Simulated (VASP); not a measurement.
Si3Ge: single point with LDA

Crystal: Si3Ge.

```
CELL_PARAMETERS angstrom
1.94265 1.12159 6.34097
-1.94265 1.12159 6.34097
0.00000 -2.24318 6.34097
ATOMIC_POSITIONS crystal
Si 0.00134 0.00134 0.00134
Si 0.49871 0.49871 0.49871
Si 0.37501 0.37501 0.37501
Ge 0.87495 0.87495 0.87495
```

| Quantity | Value |
| --- | --- |
| Program | VASP 6.6.1 |
| Task | single point |
| Functional | LDA |
| Potentials or basis | VASP PAW LDA potentials, release 64 (Si, Ge_d) |
| Cutoff | 500 eV |
| k mesh | 4 × 4 × 4 |
| Occupations | gaussian, width 0.01 eV |
| Spin | no spin polarisation |

```json
{
 "Pressure": "-1.9 GPa",
 "Largest force": "0.022 eV/Å",
 "Band gap on the k mesh": "0.47 eV (least direct gap 1.01 eV)"
}
```

Forces in eV/Å, atoms in the order of the input:
```
Si   0.000  0.000  0.022
Si   0.000  0.000  0.005
Si   0.000  0.000 -0.009
Ge   0.000  0.000 -0.019
```

Stress tensor (GPa, compression positive):
```
-1.35  0.00  0.00
 0.00 -1.35  0.00
 0.00  0.00 -2.90
```

Levels at points of the mesh, in eV from the valence-band top:
| k point | band 11 | band 12 | band 13 | band 14 | band 15 | band 16 |
| --- | --- | --- | --- | --- | --- | --- |
| (0.00, 0.00, 0.00) | -0.03 | 0.00 | 0.00 | 1.01 | 2.31 | 2.45 |
| (0.50, 0.00, 0.00) | -3.59 | -2.36 | -2.20 | 1.20 | 1.58 | 4.24 |
| (0.50, 0.50, 0.00) | -2.93 | -1.27 | -1.27 | 0.47 | 0.65 | 1.15 |
| (0.50, 0.50, 0.50) | -0.96 | -0.67 | -0.67 | 1.54 | 1.58 | 3.25 |

Run time: 44 s on 1 thread of Intel Xeon 8481C (shared host), peak memory 0.25 GiB.

Caveat: the k points lie up to 0.47 Å⁻¹ apart. A k mesh can miss the band edges.
